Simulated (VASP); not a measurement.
# BeTe (Pm-3m) in VASP: further runs, part 2 of 2

VASP 6.6.1. Earlier steps stand in the parts before.

## (3) Single point, LDA

This run uses another cell than the first one, of 17.49 Å³/atom.

The input, INCAR:

```
SYSTEM = BeTe
PREC     = Accurate       ! precision mode
ENCUT    = 600            ! plane-wave cutoff, eV
EDIFF    = 1E-6           ! SCF threshold, eV
ISMEAR   = 0              ! smearing method
SIGMA    = 0.05           ! smearing width, eV
LREAL    = .FALSE.        ! projectors in reciprocal space
LASPH    = .TRUE.         ! aspherical terms in the spheres
NELM     = 120            ! most SCF steps
ALGO     = Normal         ! electronic algorithm
ISIF     = 2              ! what is computed and relaxed
LWAVE    = .FALSE.        ! write WAVECAR
LCHARG   = .FALSE.        ! write CHGCAR
NBANDS   = 11             ! bands
GGA_COMPAT= .FALSE.
```

The input, KPOINTS:

```
regular mesh
0
G
  6 6 6
  0 0 0
```

The input, POSCAR:

```
BeTe
1.0
    3.2706242251      0.0000000000      0.0000000000
    0.0000000000      3.2706242251      0.0000000000
    0.0000000000      0.0000000000      3.2706242251
Be Te
1 1
Direct
    0.0000000000      0.0000000000      0.0000000000
    0.5000000000      0.5000000000      0.5000000000
```

Potentials or basis: VASP PAW LDA potentials, release 64 (Be, Te).

Launch:

```sh
> cat potpaw_LDA.64/Be/POTCAR potpaw_LDA.64/Te/POTCAR > POTCAR
> mpirun -np 1 vasp_std > vasp.out
```

OUTCAR:

```text
SYSTEM = BeTe
   PREC = Accurate
   ENCUT = 600
   EDIFF = 1E-6
   ISMEAR = 0
   LREAL = .FALSE.
   LASPH = .TRUE.
   NELM = 120
   ISIF = 2

 ion  position               nearest neighbor table
   1  0.000  0.000  0.000-   2 2.83   2 2.83   2 2.83   2 2.83   2 2.83   2 2.83   2 2.83   2 2.83

   2  0.500  0.500  0.500-   1 2.83   1 2.83   1 2.83   1 2.83   1 2.83   1 2.83   1 2.83   1 2.83

  LATTYP: Found a simple cubic cell.
 ALAT       =     3.2706242251

  Lattice vectors:

 A1 = (   3.2706242251,   0.0000000000,   0.0000000000)
 A2 = (   0.0000000000,   3.2706242251,   0.0000000000)
 A3 = (   0.0000000000,   0.0000000000,   3.2706242251)

Analysis of symmetry for initial positions (statically):
=====================================================================
 Subroutine PRICEL returns:
 Original cell was already a primitive cell.

 Routine SETGRP: Setting up the symmetry group for a
 simple cubic supercell.

 Subroutine GETGRP returns: Found 48 space group operations
 (whereof 48 operations were pure point group operations)
 out of a pool of 48 trial point group operations.

The static configuration has the point symmetry O_h .

Analysis of symmetry for dynamics (positions and initial velocities):
=====================================================================
 Subroutine PRICEL returns:
 Original cell was already a primitive cell.

 Routine SETGRP: Setting up the symmetry group for a
 simple cubic supercell.

 Subroutine GETGRP returns: Found 48 space group operations
 (whereof 48 operations were pure point group operations)
 out of a pool of 48 trial point group operations.

The dynamic configuration has the point symmetry O_h .

 Subroutine INISYM returns: Found 48 space group operations
 (whereof 48 operations are pure point group operations),
 and found     1 'primitive' translations

----------------------------------------------------------------------------------------

                                     Primitive cell

[... 112 lines left out ...]
   AEXX    =    0.0000 exact exchange contribution
   IVDW    =     0    specifies the selected vdW correction
   LEPSILON=     F    determine dielectric tensor
   LRPA    =     F    only Hartree local field effects (RPA)
 non-spin polarized calculation
 Gauss-broadening in eV      SIGMA  =   0.05
  energy-cutoff  :      600.00
  volume of cell :       34.99
 maximum number of plane-waves:      1189
 NGX is ok and might be reduce to    28

 number of electron       8.0000000 magnetization

 Free energy of the ion-electron system (eV)
  ---------------------------------------------------
  ext. energy  EPLUGINS =         0.00000000
  ---------------------------------------------------
  free energy    TOTEN  =        -6.59182787 eV

  energy without entropy =       -6.58888024  energy(sigma->0) =       -6.59035405

 E-fermi :   8.8559     XC(G=0): -10.5448

 val. band max:        8.6864628833   @ k =   0.5000   0.3333   0.3333
 cond. band min:       8.8621172941   @ k =   0.3333   0.0000   0.0000
 fundamental gap:      0.1756544108
 Fermi energy:         8.8558990482

 k-point     1 :       0.0000    0.0000    0.0000
  band No.  band energies     occupation
      1      -5.8873      2.00000
      2       7.4672      2.00000
      3       7.4672      2.00000
      4       7.4672      2.00000
      5       9.9778      0.00000
      6      12.7956      0.00000
      7      12.7956      0.00000
      8      17.5098      0.00000
      9      17.5098      0.00000
     10      17.5098      0.00000
     11      23.3076      0.00000
[... 253 lines left out ...]
 k-point    20 :       0.5000    0.5000    0.5000
  band No.  band energies     occupation
      1      -0.4739      2.00000
      2       4.6973      2.00000
      3       4.6973      2.00000
      4       4.6973      2.00000
      5       7.8725      2.00000
      6       7.8725      2.00000
      7       7.8725      2.00000
      8       9.7597      0.00000
      9      26.1380      0.00000
     10      26.1380      0.00000
     11      26.1380      0.00000

------------------------ aborting loop because EDIFF is reached ----------------------------------------

  FORCE on cell =-STRESS in cart. coord.  units (eV):
  Direction    XX          YY          ZZ          XY          YZ          ZX
  --------------------------------------------------------------------------------------
  -------------------------------------------------------------------------------------
  Total        0.3488178      0.3488178      0.3488178     -0.0000000      0.0000000     -0.0000000
  in kB       15.9741299     15.9741299     15.9741299     -0.0000000      0.0000000     -0.0000000
  external PRESSURE =      15.9741299 kB  Pullay stress =       0.0000000 kB

 VOLUME and BASIS-vectors are now :
 -----------------------------------------------------------------------------
  energy-cutoff  :      600.00
  volume of cell :       34.99
      direct lattice vectors                 reciprocal lattice vectors
     3.270624225  0.000000000  0.000000000     0.305752031  0.000000000  0.000000000
     0.000000000  3.270624225  0.000000000     0.000000000  0.305752031  0.000000000
     0.000000000  0.000000000  3.270624225     0.000000000  0.000000000  0.305752031

 POSITION                                       TOTAL-FORCE (eV/Angst)
 -----------------------------------------------------------------------------------
      0.00000      0.00000      0.00000         0.000000      0.000000      0.000000
      1.63531      1.63531      1.63531         0.000000      0.000000      0.000000
 -----------------------------------------------------------------------------------
    total drift:                               -0.000000      0.000000      0.000000

  FREE ENERGIE OF THE ION-ELECTRON SYSTEM (eV)
  ---------------------------------------------------
  free  energy   TOTEN  =        -6.5918278654 eV

  energy  without entropy=       -6.5888802365  energy(sigma->0) =       -6.59035405
```

OSZICAR:

```text
N       E                     dE             d eps       ncg     rms          rms(c)
DAV:   1     0.207232045371E+02    0.20723E+02   -0.37860E+03   440   0.688E+02
DAV:   2    -0.547779380564E+01   -0.26201E+02   -0.25208E+02   603   0.961E+01
DAV:   3    -0.661349625834E+01   -0.11357E+01   -0.11043E+01   538   0.199E+01
DAV:   4    -0.662169317064E+01   -0.81969E-02   -0.81962E-02   526   0.207E+00
DAV:   5    -0.662177723328E+01   -0.84063E-04   -0.84061E-04   524   0.222E-01    0.938E+00
DAV:   6    -0.659645006431E+01    0.25327E-01   -0.43883E-02   506   0.701E-01    0.567E+00
DAV:   7    -0.659295718878E+01    0.34929E-02   -0.22331E-02   506   0.563E-01    0.804E-01
DAV:   8    -0.659190921886E+01    0.10480E-02   -0.71450E-03   482   0.341E-01    0.196E-01
DAV:   9    -0.659185820273E+01    0.51016E-04   -0.79808E-04   485   0.116E-01    0.998E-02
DAV:  10    -0.659182859832E+01    0.29604E-04   -0.15682E-04   512   0.493E-02    0.123E-02
DAV:  11    -0.659182786540E+01    0.73292E-06   -0.83209E-06   530   0.161E-02
   1 F= -.65918279E+01 E0= -.65903541E+01  d E =-.294763E-02
```

stdout:

```text
POSCAR found type information on POSCAR BeTe
 POSCAR found :  2 types and       2 ions
 scaLAPACK will be used
 LDA part: xc-table for (Slater(with rela. corr.)+CA(PZ))
 , standard interpolation
 POSCAR, INCAR and KPOINTS ok, starting setup
 FFT: planning ... GRIDC
 FFT: planning ... GRID_SOFT
 FFT: planning ... GRID
 WAVECAR not read
 entering main loop
```

Wall time 7.5 s (1 thread of Intel Xeon Platinum 8259CL at 2.50GHz (Skylake/Cascade Lake), shared host); peak memory 0.14 GiB.

What came out:

```yaml
Free_energy: -6.5918 eV
Pressure: 1.6 GPa
Band_gap_on_the_k_mesh: zero (bands 4 and 5 overlap by 2.86 eV)
```

Caveat: spin-orbit coupling is left out, which moves the levels of the heavy elements.

## (4) Single point, LDA

This run uses another cell than the first one, of 17.81 Å³/atom.

The input, INCAR:

```
SYSTEM = BeTe
ALGO = Normal
EDIFF = 1E-6
ENCUT = 600
GGA = CA
GGA_COMPAT = .False.
ISIF = 2
ISMEAR = 0
LASPH = .True.
LCHARG = .False.
LREAL = .False.
LWAVE = .False.
NBANDS = 11
NELM = 120
PREC = Accurate
SIGMA = 0.05
```

The input, KPOINTS:

```
k-points
0
Gamma
  6 6 6
  0 0 0
```

The input, POSCAR:

```
BeTe
1.0
    3.2903917698      0.0000000000      0.0000000000
    0.0000000000      3.2903917698      0.0000000000
    0.0000000000      0.0000000000      3.2903917698
Be Te
1 1
Direct
    0.0000000000      0.0000000000      0.0000000000
    0.5000000000      0.5000000000      0.5000000000
```

Potentials or basis: VASP PAW LDA potentials, release 64 (Be, Te).

Launch:

```sh
> cat potpaw_LDA.64/Be/POTCAR potpaw_LDA.64/Te/POTCAR > POTCAR
> mpirun -np 1 vasp_std > vasp.out
```

OUTCAR:

```text
SYSTEM = BeTe
   EDIFF = 1E-6
   ENCUT = 600
   GGA = CA
   ISIF = 2
   ISMEAR = 0
   LASPH = .True.
   LREAL = .False.
   NELM = 120
   PREC = Accurate

 ion  position               nearest neighbor table
   1  0.000  0.000  0.000-   2 2.85   2 2.85   2 2.85   2 2.85   2 2.85   2 2.85   2 2.85   2 2.85

   2  0.500  0.500  0.500-   1 2.85   1 2.85   1 2.85   1 2.85   1 2.85   1 2.85   1 2.85   1 2.85

  LATTYP: Found a simple cubic cell.
 ALAT       =     3.2903917698

  Lattice vectors:

 A1 = (   3.2903917698,   0.0000000000,   0.0000000000)
 A2 = (   0.0000000000,   3.2903917698,   0.0000000000)
 A3 = (   0.0000000000,   0.0000000000,   3.2903917698)

Analysis of symmetry for initial positions (statically):
=====================================================================
 Subroutine PRICEL returns:
 Original cell was already a primitive cell.

 Routine SETGRP: Setting up the symmetry group for a
 simple cubic supercell.

 Subroutine GETGRP returns: Found 48 space group operations
 (whereof 48 operations were pure point group operations)
 out of a pool of 48 trial point group operations.

[... 167 lines left out ...]
      1      -5.9761      2.00000
      2       7.2529      2.00000
      3       7.2529      2.00000
      4       7.2529      2.00000
      5       9.6138      0.00000
      6      12.5879      0.00000
      7      12.5879      0.00000
      8      17.1209      0.00000
      9      17.1209      0.00000
     10      17.1209      0.00000
     11      22.9611      0.00000
[... 253 lines left out ...]
 k-point    20 :       0.5000    0.5000    0.5000
  band No.  band energies     occupation
      1      -0.7438      2.00000
      2       4.5337      2.00000
      3       4.5337      2.00000
      4       4.5337      2.00000
      5       7.7005      2.00000
      6       7.7005      2.00000
      7       7.7005      2.00000
      8       9.4902      0.00000
      9      25.7069      0.00000
     10      25.7069      0.00000
     11      25.7069      0.00000

------------------------ aborting loop because EDIFF is reached ----------------------------------------

  FORCE on cell =-STRESS in cart. coord.  units (eV):
  Direction    XX          YY          ZZ          XY          YZ          ZX
  --------------------------------------------------------------------------------------
  -------------------------------------------------------------------------------------
  Total        0.0350774      0.0350774      0.0350774     -0.0000000      0.0000000     -0.0000000
  in kB        1.5775932      1.5775932      1.5775932     -0.0000000      0.0000000     -0.0000000
  external PRESSURE =       1.5775932 kB  Pullay stress =       0.0000000 kB

 VOLUME and BASIS-vectors are now :
 -----------------------------------------------------------------------------
  energy-cutoff  :      600.00
  volume of cell :       35.62
      direct lattice vectors                 reciprocal lattice vectors
     3.290391770  0.000000000  0.000000000     0.303915178  0.000000000  0.000000000
     0.000000000  3.290391770  0.000000000     0.000000000  0.303915178  0.000000000
     0.000000000  0.000000000  3.290391770     0.000000000  0.000000000  0.303915178

 POSITION                                       TOTAL-FORCE (eV/Angst)
 -----------------------------------------------------------------------------------
      0.00000      0.00000      0.00000         0.000000      0.000000      0.000000
      1.64520      1.64520      1.64520         0.000000      0.000000      0.000000
 -----------------------------------------------------------------------------------
    total drift:                               -0.000000      0.000000      0.000000

  FREE ENERGIE OF THE ION-ELECTRON SYSTEM (eV)
  ---------------------------------------------------
  free  energy   TOTEN  =        -6.5953235284 eV

  energy  without entropy=       -6.5926640446  energy(sigma->0) =       -6.59399379
```

stdout:

```text
POSCAR found type information on POSCAR BeTe
 POSCAR found :  2 types and       2 ions
 scaLAPACK will be used
 LDA part: xc-table for (Slater(with rela. corr.)+CA(PZ))
 , standard interpolation
 POSCAR, INCAR and KPOINTS ok, starting setup
 FFT: planning ... GRIDC
 FFT: planning ... GRID_SOFT
 FFT: planning ... GRID
 WAVECAR not read
 entering main loop
```

It took 7.8 s on 1 thread of Intel Xeon Platinum 8259CL at 2.50GHz (Skylake/Cascade Lake), shared host; peak memory 0.14 GiB.

What came out:

- Free energy: -6.5953 eV
- Pressure: 0.2 GPa
- Band gap on the k mesh: zero (bands 4 and 5 overlap by 2.76 eV)

Caveat: spin-orbit coupling is left out, which moves the levels of the heavy elements.

## (5) Summary

| cell | gap on the mesh (eV) | pressure (GPa) |
| --- | --- | --- |
| a = 3.225 Å, 2 atoms | none | 5.4 |
| a = 3.271 Å, 2 atoms | none | 1.6 |
| a = 3.290 Å, 2 atoms | none | 0.2 |

Alike in all rows: task single point; level LDA; potentials or basis VASP PAW LDA potentials, release 64 (Be, Te); no spin polarisation; k mesh 6 × 6 × 6; cutoff (eV) 600; smearing gaussian 0.05 eV.

Caveats: spin-orbit coupling is left out, which moves the levels of the heavy elements; the cell stands under pressure (at least some runs).

Absolute energies hang on the potentials; compare differences alone.

The gap in the log of VASP goes by the Fermi energy; the results here count the filled bands.